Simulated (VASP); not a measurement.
Here is a VASP 6.6.1 calculation.

Contents of POSCAR:

```
MgO
1.0
    0.0000000000      2.0992219591      2.0992219591
    2.0992219591      0.0000000000      2.0992219591
    2.0992219591      2.0992219591      0.0000000000
Mg O
1 1
Direct
    0.0000000000      0.0000000000      0.0000000000
    0.5000000000      0.5000000000      0.5000000000
```

INCAR.step1

```
SYSTEM = MgO
PREC = Accurate
ENCUT = 660
ISMEAR = 0
SIGMA = 0.02
LREAL = .False.
LASPH = .True.
NELM = 120
NBANDS = 11
GGA = PE
ALGO = Normal
EDIFF = 1E-5
LWAVE = .True.
LCHARG = .False.
GGA_COMPAT = .False.
```

INCAR.step2

```
SYSTEM = MgO
PREC = Accurate
ENCUT = 660
EDIFF = 1E-6
ISMEAR = 0
SIGMA = 0.02
LREAL = .False.
LASPH = .True.
NELM = 120
ALGO = Normal
ISIF = 2
LWAVE = .False.
LCHARG = .True.
METAGGA = R2SCAN
LMIXTAU = .True.
LUSE_VDW = .True.
IVDW_NL = 2
BPARAM = 11.95
CPARAM = 0.0093
LELF = .True.
LVHAR = .True.
NBANDS = 11
ISTART = 1
GGA_COMPAT = .False.
```

The input KPOINTS:

```
regular mesh
0
Gamma
  10 10 10
  0 0 0
```

Potentials or basis: VASP PAW PBE potentials, release 64 (Mg, O).

Run with:

```bash
$ cat potpaw_PBE.64/Mg/POTCAR potpaw_PBE.64/O/POTCAR > POTCAR
$ cp INCAR.step1 INCAR
$ mpirun -np 1 vasp_std > vasp.out
$ cp INCAR.step2 INCAR
$ mpirun -np 1 vasp_std > vasp.out
```

(1) What does it give for the band gap on the k mesh?

(2) Predict the pressure.

Results:

(1) 5.66 eV.

(2) -1.7 GPa.

Caveat: the PAW data sets were made with another functional, which shifts forces and pressure a little.

Timing: the VASP run behind this (2 atoms in its input) needed 91 s of wall time on one MPI rank of Intel Xeon 8481C. The host was shared, so the time is rough.
